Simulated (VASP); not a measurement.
Wanted: the native input for a VASP 6.6.1 run.

| Item | Value |
| --- | --- |
| Task | single point |
| Functional | PBEsol |
| Dispersion | D3(BJ) |
| Potentials or basis | VASP PAW PBE potentials, release 64 (S, Ta_pv, Mo_sv, Se) |
| Cutoff | 400 eV |
| k mesh | 12 × 12 × 1 |
| Occupations | gaussian, width 0.04 eV |
| Spin | no spin polarisation |
| Dipole correction | yes |
| Further INCAR settings | ALGO = Normal; EDIFF = 1e-06; NBANDS = 34; NELMDL = -8 |

The structure of TaMoSeS3 (an interface model) lies in POSCAR:

```
TaMoSeS3
1.0
    3.2742289422      0.0000000000      0.0000000000
   -1.6371144711      2.8355654418      0.0000000000
    0.0000000000      0.0000000000     24.5200000000
S Ta Mo Se
3 1 1 1
Direct
    0.6666666667      0.3333333333      0.3157791874
    0.6666666667      0.3333333333      0.4431389440
    0.3333333333      0.6666666667      0.5546519587
    0.3333333333      0.6666666667      0.3796027685
    0.6666666667      0.3333333333      0.6155397676
    0.3333333333      0.6666666667      0.6835385972
```

The input as run:

INCAR

```
ALGO = Normal ; DIPOL = 0.5 0.5 0.499
EDIFF = 1E-6 ; ENCUT = 400
GGA = PS ; GGA_COMPAT = F
IDIPOL = 3 ; ISIF = 2
ISMEAR = 0 ; IVDW = 12
LASPH = T ; LCHARG = F
LDIPOL = T ; LREAL = F
LWAVE = F ; NBANDS = 34
NELM = 120 ; NELMDL = -8
PREC = Accurate ; SIGMA = 0.04
```

KPOINTS

```
k-points
0
Gamma
  12 12 1
```

Potentials or basis: VASP PAW PBE potentials, release 64 (S, Ta_pv, Mo_sv, Se).

Command:

```bash
$ cat potpaw_PBE.64/S/POTCAR potpaw_PBE.64/Ta_pv/POTCAR potpaw_PBE.64/Mo_sv/POTCAR potpaw_PBE.64/Se/POTCAR > POTCAR
$ mpirun -np 1 vasp_std > vasp.out
```

It gave:

| Item | Value |
| --- | --- |
| Largest force | 0.049 eV/Å |
| Band gap on the k mesh | zero (an odd number of electrons rules out a gap without spin polarisation) |
| Dispersion energy per atom | -0.321 eV |

Caveat: the PAW data sets were made with another functional, which shifts forces and pressure a little; spin-orbit coupling is left out, which moves the levels of the heavy elements; an odd number of electrons without spin polarisation forces a metal; a magnetic or distorted state may lie lower.

Wall time 4 min on 1 thread of Intel Xeon 8481C, with other jobs on the host, peak memory 0.37 GiB.
